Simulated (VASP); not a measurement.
Write the native input for VASP 6.6.1 that does the following.

| Item | Value |
| --- | --- |
| Task | single point |
| Functional | PBE |
| Dispersion | D3(BJ) |
| Potentials or basis | VASP PAW PBE potentials, release 64 (Al, Cu) |
| Cutoff | 520 eV |
| k mesh | 3 × 3 × 3 |
| Occupations | gaussian, width 0.15 eV |
| Spin | no spin polarisation |
| Dipole correction | no |
| Further INCAR settings | LREAL = Auto; ALGO = Normal; EDIFF = 1e-06; NBANDS = 76 |

The structure of Al32Cu (a cell with a defect) lies in POSCAR:

```
Al32Cu
1.0
    8.1000000000      0.0000000000      0.0000000000
    0.0000000000      8.1000000000      0.0000000000
    0.0000000000      0.0000000000      8.1000000000
Al Cu
32 1
Direct
    0.5013780378     -0.0014720118      0.0010926603
    0.7500953200      0.2498546738      0.0082545778
    0.7500212561     -0.0025299198      0.2498887446
   -0.0013083073     -0.0015211004      0.0011425225
    0.2500064822      0.2499535477      0.0376219092
    0.5014762439      0.5012614177      0.0011919689
    0.7500224369      0.7499191491      0.0022355117
    0.2500545529     -0.0085248380      0.2496687306
    0.5084539170      0.2498557777      0.2496686927
    0.7500222171      0.5022892119      0.2498855312
    0.5012259311     -0.0013199247      0.4986110212
    0.7500950694      0.2498562942      0.4914294401
    0.7500950320     -0.0085231896      0.7497918908
   -0.0014046333      0.5013085920      0.0012393094
    0.2500550875      0.7497712858      0.0082548874
   -0.0083779576      0.2498553913      0.2496684634
    0.2500549735      0.5083047386      0.2496677086
    0.5024525638      0.7499212082      0.2498877623
   -0.0011579702     -0.0013716859      0.4985593349
    0.2500050207      0.2499574103      0.4611755162
    0.5013305119      0.5011145611      0.4985065227
    0.7500210260      0.7499224147      0.4974178798
    0.2500051548     -0.0386340163      0.7499401957
    0.5384048192      0.2499562087      0.7499389438
    0.7500951945      0.5083035127      0.7497902697
   -0.0023682715      0.7499202452      0.2498863569
   -0.0012614760      0.5011652028      0.4984565521
    0.2500544753      0.7497722613      0.4914289247
   -0.0380368237      0.2499553067      0.7499376393
    0.2500061564      0.5378104559      0.7499363950
    0.5084528463      0.7497722745      0.7497914748
   -0.0083769839      0.7497721324      0.7497909056
    0.2502251074      0.2495041624      0.7492752460
```

One way to write it, as run:

INCAR

```
PREC = Accurate
ENCUT = 520
EDIFF = 1E-6
ISMEAR = 0
SIGMA = 0.15
LREAL = Auto
LASPH = T
NELM = 60
ALGO = Normal
ISIF = 2
LWAVE = F
LCHARG = T
GGA = PE
IVDW = 12
LELF = T
LVHAR = T
NBANDS = 76
```

KPOINTS

```
Automatic mesh
0
Gamma
  3 3 3
```

Potentials or basis: VASP PAW PBE potentials, release 64 (Al, Cu).

Launch:

```sh
$ cat potpaw_PBE.64/Al/POTCAR potpaw_PBE.64/Cu/POTCAR > POTCAR
$ mpirun -np 1 vasp_std > vasp.out
```

It gave:

```
Pressure                   : -0.5 GPa
Largest force              : 0.008 eV/Å
Band gap on the k mesh     : zero (an odd number of electrons rules out a gap without spin polarisation)
Dispersion energy per atom : -0.347 eV
```

Wall time 17 min on 1 thread of Intel(R) Xeon(R) Platinum 8175M CPU @ 2.50GHz (Skylake/Cascade Lake), with other jobs on the host, peak memory 0.69 GiB.
